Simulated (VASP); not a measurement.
# TaTeSe: single point with PBE+D3(BJ)

TaTeSe, a slab with vacuum:

```
CELL_PARAMETERS angstrom
3.45500 0.00000 0.00000
-1.72750 2.99212 0.00000
0.00000 0.00000 32.00000
ATOMIC_POSITIONS crystal
Ta 0.00000 0.00000 0.50292
Se 0.33333 0.66667 0.55026
Te 0.66667 0.33333 0.44657
```

```
Program             : VASP 6.6.1
Task                : single point
Functional          : PBE
Dispersion          : D3(BJ)
Potentials or basis : VASP PAW PBE potentials, release 64 (Ta_pv, Se, Te)
Cutoff              : 400 eV
k mesh              : 15 × 15 × 1
Occupations         : gaussian, width 0.1 eV
Spin                : no spin polarisation
```

The largest force is 2.097 eV/Å and the band gap on the k mesh is zero (an odd number of electrons rules out a gap without spin polarisation). The dispersion energy per atom is -0.367 eV.

Forces on the atoms (eV/Å):
```
Ta   0.000  0.000  0.161
Se   0.000  0.000  1.937
Te   0.000  0.000 -2.097
```

Levels at points of the mesh, in eV from the Fermi level:
```
           k point  band 9  band 10  band 11  band 12  band 13  band 14
(0.00, 0.00, 0.00)   -2.68     0.09     0.11     0.11     0.83     0.83
```

Wall time 3.6 min on 1 thread of Intel Xeon 8481C, on a shared host, peak memory 0.44 GiB.

Caveat: spin-orbit coupling is left out, which moves the levels of the heavy elements; an odd number of electrons without spin polarisation forces a metal; a magnetic or distorted state may lie lower.
